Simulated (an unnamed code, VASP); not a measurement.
**One calculation of Rh, two programs**

Contents of INCAR:

```
SYSTEM = Rh
ALGO = Fast
EDIFF = 1E-6
ENCUT = 520
GGA = PE
ISIF = 2
ISMEAR = 0
LASPH = .TRUE.
LCHARG = .FALSE.
LREAL = .FALSE.
LWAVE = .FALSE.
NBANDS = 22
NELM = 80
PREC = Accurate
SIGMA = 0.15
```

Contents of KPOINTS:

```
k-points
0
G
  22 22 16
  0 0 0
```

The input POSCAR:

```
Rh
1.0
    0.0000000000     -1.9149654119     -1.9149654119
    0.0000000000      1.9149654119     -1.9149654119
    3.8299308238      0.0000000000      0.0000000000
Rh
2
Direct
    0.4804174009      0.5195825991      0.5000000000
    0.0195825991     -0.0195825991      0.0000000000
```

Input for the unnamed code:

```yaml
crystal:
  lattice:
    - [0.0, -1.9149654119, -1.9149654119]
    - [0.0, 1.9149654119, -1.9149654119]
    - [3.8299308238, 0.0, 0.0]
  atoms:
    - { symbol: Rh, position: [0.4804174009, 0.5195825991, 0.5] }
    - { symbol: Rh, position: [0.0195825991, -0.0195825991, 0.0] }
basis:
  ecutwfc: 420
kpoints:
  mp_grid: { grid: [22, 22, 16] }
hamiltonian:
  xc: pbe
scf:
  occupations: { method: gaussian, width: 0.15 }
output:
  forces: true
  stress: true
  eigenvalues: true
```

Change from the starting cell: mode 4 (178.8 1/cm) frozen in, largest displacement +0.075 Å.

Alike in both runs: task single point; functional PBE; k mesh 22 × 22 × 16; occupations gaussian, width 0.15 eV; no spin polarisation.

|  | VASP | unnamed code |
| --- | --- | --- |
| version | VASP 6.6.1 | unnamed code |
| potentials or method | VASP PAW PBE potentials, release 64 (Rh_pv) | scalar-relativistic, plane waves, PAW |
| plane-wave cutoff (eV) | 520 | 420 |
| valence electrons in the cell | 30 | 34 |

```tsv
	VASP	unnamed code	unnamed code less VASP
gap on the k mesh at the Fermi level (eV)	none	none	-
pressure (GPa)	1.6	1.6	+0.01
traceless stress, the component that is largest in VASP (GPa)	-2.04	-2.04	-0.003
rms of the force components (eV/Å)	0.534	0.533	-0.0004
```

Atom by atom the forces differ by 0.000 eV/Å (rms over components). A gap of «none» marks a metal or a gap that the smearing closes. With one functional, cell and mesh, what is left measures potentials, basis and numerics. VASP's potentials hold 30 valence electrons a cell and the unnamed code's 34, so a difference there can come from the potentials and not from the codes.

How long it took:

- unnamed code: 13 s of wall time on 2 threads of an Intel Xeon at 2.7 GHz, started by `dft run input.yaml --threads 2 --pin off --max-ram 5120MiB --backend cpu --events-out ev --progress --plain --runs-dir out`.

Each time is that of a single run on a shared host, so it is rough. A time includes anything else that the run computed. The unnamed code was a development build.
